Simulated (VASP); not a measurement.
# Ba8Ti8HO24 (a cell with a defect) in VASP: single point with PBE

Aim: the single point of Ba8Ti8HO24 (a cell with a defect) with PBE.

Everything below comes from runs of VASP 6.6.1. Logs are shortened: lines on timing, memory, paths and dates and some standing lists are left out, and cuts for length are marked.

## (1) The cell of the first run

The cell holds a defect, 41 atoms: a = 7.989 Å, b = 7.989 Å, c = 8.067 Å, α = 90.00°, β = 90.00°, γ = 90.00°.

## (2) Single point, PBE

File INCAR:

```
ALGO = Normal
EDIFF = 1E-6
ENCUT = 520
GGA = PE
GGA_COMPAT = False
ISIF = 2
ISMEAR = 0
ISYM = 0
LASPH = True
LCHARG = True
LELF = True
LREAL = Auto
LVHAR = True
LWAVE = False
NBANDS = 186
NELECT = 320.0
NELM = 120
PREC = Accurate
SIGMA = 0.01
```

File KPOINTS:

```
Automatic mesh
0
Gamma
  2 2 2
  0.5 0.5 0.5
```

File POSCAR:

```
Ba8Ti8HO24
1.0
    7.9890000000      0.0000000000      0.0000000000
    0.0000000000      7.9890000000      0.0000000000
    0.0000000000      0.0000000000      8.0670000000
H O Ti Ba
1 24 8 8
Direct
    0.7473857858      0.5074639647      0.8583214784
    0.7461399603      0.5023180459      0.7381094412
    0.7474878716      0.7424637829      0.9830096112
   -0.0079485162      0.7555823231      0.7429483492
    0.4942723725      0.7541641728      0.7433708876
    0.7492817995      0.2620672292      0.9839216136
    0.7479592148      0.7530143632      0.4915041609
    0.7464066545      0.0025075537      0.7457863505
    0.7497762764      0.5065669090      0.2456516202
   -0.0073358721      0.2505995243      0.7434074692
    0.4951455409      0.2516142882      0.7439497489
    0.7493879924      0.2523031278      0.4915470166
   -0.0049395850      0.7534937436      0.2445483378
    0.4959739325      0.7537678405      0.2449885797
    0.2465148127      0.5066179060      0.7459207451
    0.2481826181      0.7542280789      0.9906627700
    0.7501778467      0.0082332895      0.2402848118
    0.0033199757      0.2540419387      0.2451084412
    0.5029990701      0.2537284194      0.2452052862
    0.2498546142      0.2514918528      0.9908449060
    0.2478821136      0.7532728412      0.4902627727
    0.2468436419      0.0061438459      0.7441027087
    0.2499055446      0.5057302407      0.2465140945
    0.2496214476      0.2529634612      0.4905734533
    0.2499399115      0.0050138379      0.2463883358
    0.7598715377      0.7671601706      0.7528301054
    0.7603636579      0.2383482464      0.7549107729
    0.7571531571      0.7410690539      0.2582732207
    0.2601140918      0.7452196840      0.7577344653
    0.7444498609      0.2444149800      0.2590153725
    0.2605978221      0.2426786084      0.7575090344
    0.2574647782      0.7485393920      0.2599150876
    0.2444151576      0.2455909805      0.2597478699
    0.0143799776      0.5000801524      0.0082831499
    0.4878112982      0.4990153477      0.0104068740
    0.0045028900      0.4997616886      0.5010927531
    0.4979214841      0.4994066905      0.5008872576
    0.0054405358      0.0002628280      0.0046407076
    0.4997969108     -0.0003490258      0.0042141194
    0.0042467765      0.0000544711      0.4968894736
    0.4983568768     -0.0000340134      0.4979106547
```

Potentials or basis: VASP PAW PBE potentials, release 64 (H, O, Ti_sv, Ba_sv).

Launch:

```bash
> cat potpaw_PBE.64/H/POTCAR potpaw_PBE.64/O/POTCAR potpaw_PBE.64/Ti_sv/POTCAR potpaw_PBE.64/Ba_sv/POTCAR > POTCAR
> mpirun -np 1 vasp_std > vasp.out
```

OUTCAR:

```text
EDIFF = 1E-6
   ENCUT = 520
   GGA = PE
   ISIF = 2
   ISMEAR = 0
   ISYM = 0
   LASPH = True
   LREAL = Auto
   NELECT = 320.0
   NELM = 120
   PREC = Accurate

 ion  position               nearest neighbor table
   1  0.747  0.507  0.858-   2 0.97  35 2.41  34 2.45
   2  0.746  0.502  0.738-   1 0.97  27 2.12  26 2.12  37 2.76  36 2.81  35 3.01  34 3.06
   3  0.747  0.742  0.983-  26 1.87  28 2.22  35 2.85  39 2.86  34 2.89  38 2.92
   4  0.992  0.756  0.743-  26 1.86  29 2.15  40 2.79  36 2.83  38 2.88  34 2.96
   5  0.494  0.754  0.743-  29 1.88  26 2.13  41 2.79  37 2.82  39 2.88  35 2.97
   6  0.749  0.262  0.984-  27 1.86  30 2.22  35 2.83  34 2.85  39 2.90  38 2.93
   7  0.748  0.753  0.492-  28 1.89  26 2.11  41 2.81  40 2.84  37 2.85  36 2.88
   8  0.746  0.003  0.746-  26 1.88  27 1.89  41 2.82  39 2.87  40 2.88  38 2.94
[... 15 lines left out ...]
  24  0.250  0.253  0.491-  33 1.86  31 2.16  36 2.78  37 2.80  40 2.82  41 2.84
[... 16 lines left out ...]
                            34 3.41  41 3.41  38 3.42  35 3.45  37 3.46  39 3.50
  34  0.014  0.500  0.008-   1 2.45  23 2.69  20 2.74  18 2.74  16 2.76  13 2.78  15 2.81   9 2.85
                             6 2.85   3 2.89  10 2.93   4 2.96   2 3.06  33 3.41  29 3.43  32 3.44
  35  0.488  0.499  0.010-   1 2.41  23 2.69  19 2.73  20 2.75  14 2.78  16 2.80   9 2.83   6 2.83
                             3 2.85  15 2.88  11 2.92   5 2.97   2 3.01  29 3.37  32 3.38  31 3.41
  36  0.005  0.500  0.501-  15 2.76  24 2.78  10 2.79  21 2.81   2 2.81   4 2.83  23 2.84  12 2.84
                            18 2.85   7 2.88   9 2.90  13 2.90  28 3.39  33 3.40  32 3.44  30 3.51
  37  0.498  0.499  0.501-   2 2.76  11 2.79  24 2.80  12 2.82  15 2.82   5 2.82   7 2.85  19 2.85
                            21 2.85  23 2.85   9 2.88  14 2.90  32 3.38  29 3.43  30 3.44  28 3.44
  38  0.005  0.000  0.005-  25 2.76  16 2.76  13 2.76  17 2.79  20 2.80  18 2.81  22 2.85   4 2.88
                            10 2.91   3 2.92   6 2.93   8 2.94  26 3.38  27 3.39  33 3.42  31 3.45
  39  0.500  1.000  0.004-  14 2.76  17 2.76  25 2.79  16 2.81  19 2.81  20 2.84   3 2.86   8 2.87
                             5 2.88   6 2.90  11 2.91  22 2.91  31 3.37  29 3.43  30 3.45  26 3.45
  40  0.004  0.000  0.497-  21 2.77  22 2.78   4 2.79  24 2.82  25 2.82  10 2.82  13 2.83   7 2.84
                            12 2.87  18 2.87   8 2.88  17 2.90  33 3.34  26 3.40  27 3.43  32 3.43
  41  0.498  1.000  0.498-   5 2.79   7 2.81  21 2.81   8 2.82  11 2.83  22 2.83  14 2.83  24 2.84
                            25 2.84  12 2.84  19 2.88  17 2.89  30 3.38  32 3.38  33 3.41  31 3.43

IMPORTANT INFORMATION: All symmetrisations will be switched off!
NOSYMM: (Re-)initialisation of all symmetry stuff for point group C_1.

----------------------------------------------------------------------------------------

                                     Primitive cell

  volume of cell :     514.8692

  direct lattice vectors                    reciprocal lattice vectors
     7.989000000  0.000000000  0.000000000     0.125172112  0.000000000  0.000000000
     0.000000000  7.989000000  0.000000000     0.000000000  0.125172112  0.000000000
     0.000000000  0.000000000  8.067000000     0.000000000  0.000000000  0.123961820

  length of vectors
     7.989000000  7.989000000  8.067000000     0.125172112  0.125172112  0.123961820

  position of ions in fractional coordinates (direct lattice)
     0.747385786  0.507463965  0.858321478
     0.746139960  0.502318046  0.738109441
     0.747487872  0.742463783  0.983009611
     0.992051484  0.755582323  0.742948349
     0.494272372  0.754164173  0.743370888
     0.749281799  0.262067229  0.983921614
[... 33 lines left out ...]
     0.004246776  0.000054471  0.496889474
     0.498356877  0.999965987  0.497910655

  ion indices of the primitive-cell ions
   primitive index   ion index
                 1           1
                 2           2
                 3           3
                 4           4
                 5           5
                 6           6
[... 33 lines left out ...]
                40          40
                41          41

----------------------------------------------------------------------------------------

 KPOINTS: Automatic mesh

Automatic generation of k-mesh.
 Grid dimensions read from file:
 generate k-points for:    2    2    2

 Generating k-lattice:

  Cartesian coordinates                     Fractional coordinates (reciprocal lattice)
     0.062586056  0.000000000  0.000000000     0.500000000  0.000000000  0.000000000
     0.000000000  0.062586056  0.000000000     0.000000000  0.500000000  0.000000000
     0.000000000  0.000000000  0.061980910     0.000000000  0.000000000  0.500000000

  Length of vectors
     0.062586056  0.062586056  0.061980910

  Shift w.r.t. Gamma in fractional coordinates (k-lattice)
     0.500000000  0.500000000  0.500000000

 Subroutine IBZKPT returns following result:
 ===========================================

 Found      4 irreducible k-points:

 Following reciprocal coordinates:
            Coordinates               Weight
  0.250000  0.250000  0.250000      2.000000
 -0.250000  0.250000  0.250000      2.000000
 -0.250000 -0.250000  0.250000      2.000000
  0.250000 -0.250000  0.250000      2.000000
   k-points           NKPTS =      4   k-points in BZ     NKDIM =      4   number of bands    NBANDS=    186
   number of dos      NEDOS =    301   number of ions     NIONS =     41
   total plane-waves  NPLWV = 216000
   dimension x,y,z NGX =    60 NGY =   60 NGZ =   60
   dimension x,y,z NGXF=   120 NGYF=  120 NGZF=  120
   ions per type =               1  24   8   8
   NGX,Y,Z   is equivalent  to a cutoff of  12.49, 12.49, 12.36 a.u.
   NGXF,Y,Z  is equivalent  to a cutoff of  24.97, 24.97, 24.73 a.u.
 SYSTEM =  unknown system
   PREC   = accura    normal or accurate (medium, high low for compatibility)
   ISTART =      0    job   : 0-new  1-cont  2-samecut
   ICHARG =      2    charge: 1-file 2-atom 10-const
   ISPIN  =      1    spin polarized calculation?
   LNONCOLLINEAR =      F non collinear calculations
   LSORBIT =      F    spin-orbit coupling
   LASPH  =      T    aspherical Exc in radial PAW
   ENCUT  =  520.0 eV  38.22 Ry    6.18 a.u.  14.85 14.85 15.00*2*pi/ulx,y,z
   NELM   =    120;   NELMIN=  2; NELMDL= -5     # of ELM steps
   EDIFF  = 0.1E-05   stopping-criterion for ELM
   LREAL  =      T    real-space projection
   EDIFFG = 0.1E-04   stopping-criterion for IOM
   NSW    =      0    number of steps for IOM
   IBRION =     -1    ionic relax: 0-MD 1-quasi-New 2-CG
   NFREE  =      0    steps in history (QN), initial steepest desc. (CG)
   ISIF   =      2    stress and relaxation
   ISYM   =      0    0-nonsym 1-usesym 2-fastsym
   POTIM  = 0.5000    time-step for ionic-motion
   TEBEG  =    0.0;   TEEND  =   0.0 temperature during run
   PSTRESS=    0.0 pullay stress
   NELECT =     320.0000    total number of electrons
   NUPDOWN=      -1.0000    fix difference up-down
   EMIN   =  10.00;   EMAX   =-10.00  energy-range for DOS
   EFERMI =   0.00;   METHOD = LEGACY
   ISMEAR =     0;   SIGMA  =   0.01  broadening in eV -4-tet -1-fermi 0-gaus
   EFERMI_NEDOS =   21; number of points for ismear=-14 and -15
   IALGO  =     38    algorithm
   IMIX   =      4    mixing-type and parameters
     AMIX     =   0.40;   BMIX     =  1.00
     AMIX_MAG =   1.60;   BMIX_MAG =  1.00
  volume/ion in A,a.u.               =      12.56        84.74
  Fermi-wavevector in a.u.,A,eV,Ry     =   1.397095  2.640126 26.556854  1.951874
  Thomas-Fermi vector in A             =   2.520385
   LORBIT       =      0    0 simple, 1 ext, 2 COOP (PROOUT), +10 PAW based schemes
   GGA     = PE    functional components
   LHFCALC =     F    Hartree Fock is set to
   AEXX    =    0.0000 exact exchange contribution
   IVDW    =     0    specifies the selected vdW correction
   LEPSILON=     F    determine dielectric tensor
   LRPA    =     F    only Hartree local field effects (RPA)
 non-spin polarized calculation
 Gauss-broadening in eV      SIGMA  =   0.01
  energy-cutoff  :      520.00
  volume of cell :      514.87
 maximum number of plane-waves:     13841
   NGX = 29   NGY = 29   NGZ = 29

 number of electron     320.0000035 magnetization

 Free energy of the ion-electron system (eV)
  ---------------------------------------------------
  ext. energy  EPLUGINS =         0.00000000
  ---------------------------------------------------
  free energy    TOTEN  =      -328.10597891 eV

  energy without entropy =     -328.10597891  energy(sigma->0) =     -328.10597891

 E-fermi :   3.7484     XC(G=0): -11.2187

 val. band max:        3.6143934974   @ k =   0.2500  -0.2500   0.2500
 cond. band min:       6.2843245902   @ k =  -0.2500   0.2500   0.2500
 fundamental gap:      2.6699310928
 Fermi energy:         3.7484441314

 k-point     1 :       0.2500    0.2500    0.2500
  band No.  band energies     occupation
      1     -52.6816      2.00000
      2     -52.6728      2.00000
      3     -52.5947      2.00000
      4     -52.5898      2.00000
      5     -52.5758      2.00000
      6     -52.5677      2.00000
[... 164 lines left out ...]
    171       7.3686      0.00000
    172       7.3843      0.00000

 k-point     2 :      -0.2500    0.2500    0.2500
  band No.  band energies     occupation
      1     -52.6816      2.00000
      2     -52.6728      2.00000
      3     -52.5947      2.00000
      4     -52.5898      2.00000
      5     -52.5758      2.00000
      6     -52.5677      2.00000
[... 164 lines left out ...]
    171       7.3796      0.00000
    172       7.4011      0.00000

 k-point     3 :      -0.2500   -0.2500    0.2500
  band No.  band energies     occupation
      1     -52.6816      2.00000
      2     -52.6728      2.00000
      3     -52.5947      2.00000
      4     -52.5898      2.00000
      5     -52.5758      2.00000
      6     -52.5677      2.00000
[... 164 lines left out ...]
    171       7.3835      0.00000
    172       7.3961      0.00000

 k-point     4 :       0.2500   -0.2500    0.2500
  band No.  band energies     occupation
      1     -52.6816      2.00000
      2     -52.6728      2.00000
      3     -52.5947      2.00000
      4     -52.5898      2.00000
      5     -52.5758      2.00000
      6     -52.5677      2.00000
[... 164 lines left out ...]
    171       7.3437      0.00000
    172       7.3550      0.00000
 [bands above 172 left out]

------------------------ aborting loop because EDIFF is reached ----------------------------------------

  FORCE on cell =-STRESS in cart. coord.  units (eV):
  Direction    XX          YY          ZZ          XY          YZ          ZX
  --------------------------------------------------------------------------------------
  -------------------------------------------------------------------------------------
  Total       15.5593793     16.5705477     11.3228926     -0.1568725     -1.0185538      0.4007315
  in kB       48.4179002     51.5644687     35.2347400     -0.4881582     -3.1695504      1.2470019
  external PRESSURE =      45.0723696 kB  Pullay stress =       0.0000000 kB

 VOLUME and BASIS-vectors are now :
 -----------------------------------------------------------------------------
  energy-cutoff  :      520.00
  volume of cell :      514.87
      direct lattice vectors                 reciprocal lattice vectors
     7.989000000  0.000000000  0.000000000     0.125172112  0.000000000  0.000000000
     0.000000000  7.989000000  0.000000000     0.000000000  0.125172112  0.000000000
     0.000000000  0.000000000  8.067000000     0.000000000  0.000000000  0.123961820

 POSITION                                       TOTAL-FORCE (eV/Angst)
 -----------------------------------------------------------------------------------
      5.97087      4.05413      6.92408         0.002596      0.005223      0.105854
      5.96091      4.01302      5.95433         0.001399     -0.005888     -0.086821
      5.97168      5.93154      7.92994         0.000946     -0.006821      0.042090
      7.92550      6.03635      5.99336         0.047526     -0.009133      0.014616
      3.94874      6.02502      5.99677         0.052498     -0.009486      0.016289
      5.98601      2.09366      7.93730         0.002677     -0.001906      0.048487
[... 33 lines left out ...]
      0.03393      0.00044      4.00841        -0.029849      0.008651     -0.006756
      3.98137      7.98873      4.01665         0.012338      0.007443     -0.008057
 -----------------------------------------------------------------------------------
    total drift:                                0.006898      0.053367     -0.025151

  FREE ENERGIE OF THE ION-ELECTRON SYSTEM (eV)
  ---------------------------------------------------
  free  energy   TOTEN  =      -328.1059789136 eV

  energy  without entropy=     -328.1059789136  energy(sigma->0) =     -328.10597891
```

It took 16 min on 1 thread of Intel Xeon 8259CL, shared host; peak memory 0.65 GiB.

What came out:

```
Free energy   : -328.1060 eV
Largest force : 0.106 eV/Å
```

Forces on the atoms (eV/Å):
```
H    0.003  0.005  0.106
O    0.001 -0.006 -0.087
O    0.001 -0.007  0.042
O    0.048 -0.009  0.015
O    0.052 -0.009  0.016
O    0.003 -0.002  0.048
O    0.005 -0.002  0.046
O    0.004  0.004  0.006
O    0.000 -0.043 -0.004
O    0.047  0.001  0.014
O    0.050  0.001  0.013
O    0.005  0.002  0.052
O    0.028 -0.004  0.014
O    0.033 -0.004  0.013
O    0.005 -0.034  0.004
O    0.007  0.009  0.043
O    0.003 -0.042  0.024
O   -0.027 -0.007  0.011
O   -0.020 -0.010  0.016
O    0.001 -0.021  0.040
O    0.003 -0.005  0.056
O    0.004 -0.038  0.007
O   -0.002 -0.022  0.038
O    0.002 -0.003  0.056
O    0.004 -0.022  0.009
Ti  -0.049 -0.032 -0.045
Ti  -0.054  0.033 -0.055
Ti  -0.023  0.049 -0.046
Ti  -0.037  0.024 -0.032
Ti   0.019  0.032 -0.063
Ti  -0.039  0.039 -0.038
Ti  -0.026  0.027 -0.063
Ti   0.023  0.018 -0.050
Ba  -0.054  0.010 -0.049
Ba   0.037  0.015 -0.057
Ba  -0.035  0.010 -0.009
Ba   0.018  0.011 -0.006
Ba  -0.036  0.008 -0.035
Ba   0.011  0.009 -0.036
Ba  -0.030  0.009 -0.007
Ba   0.012  0.007 -0.008
```

Levels at points of the mesh, in eV from the Fermi level:
```csv
k point,band 156,band 157,band 158,band 159,band 160,band 161,band 162,band 163,band 164,band 165
"(0.25, 0.25, 0.25)",-0.35,-0.28,-0.21,-0.20,-0.14,2.54,2.64,2.71,2.73,2.77
```

Caveat: the cell carries a net charge on a neutralising background, which shifts energy and pressure; the cell is charged against a uniform background, so pressure and absolute levels hang on convention; spin-orbit coupling is left out, which moves the levels of the heavy elements.
